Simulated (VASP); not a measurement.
KBr:

```
CELL_PARAMETERS angstrom
0.00000 3.68830 3.68830
3.68830 0.00000 3.68830
3.68830 3.68830 0.00000
ATOMIC_POSITIONS crystal
K 0.00000 0.00000 0.00000
Br 0.25000 0.25000 0.25000
```

Base run:

| Quantity | Value |
| --- | --- |
| Program | VASP 6.6.1 |
| Functional | HSE06 |
| Potentials or basis | VASP PAW PBE potentials, release 64 (K_sv, Br) |
| Cutoff | 400 eV |
| k mesh | 4 × 4 × 4 |
| Occupations | gaussian, width 0.01 eV |
| Spin | no spin polarisation |

Its results: band gap on the k mesh 5.39 eV (least direct gap 5.40 eV); pressure 0.2 GPa.

Task: The run is repeated on the same cell with these changes: functional from HSE06 to PBE; cutoff from 400 eV to 500 eV; occupations from gaussian, width 0.01 eV to methfessel-paxton, width 0.2 eV. What comes out?

Result: Band gap on the k mesh 4.28 eV (least direct gap 4.30 eV); pressure 0.3 GPa.

Caveats: the structure was generated, so it needn't be the stable form of KBr; the PAW data sets were made with another functional, which shifts forces and pressure a little (at least some runs).

A k mesh can miss the band edges.

Wall times with 2 atoms in the input: PBE single point, 13 s; HSE06 single point, 7.1 min. They ran on one MPI rank of AMD EPYC 9R45 (Zen 5). Launch command: `mpirun -np 1 vasp_std > vasp.out`. Each time covers all that its run computed. The hosts were shared with other jobs, which can slow a run.
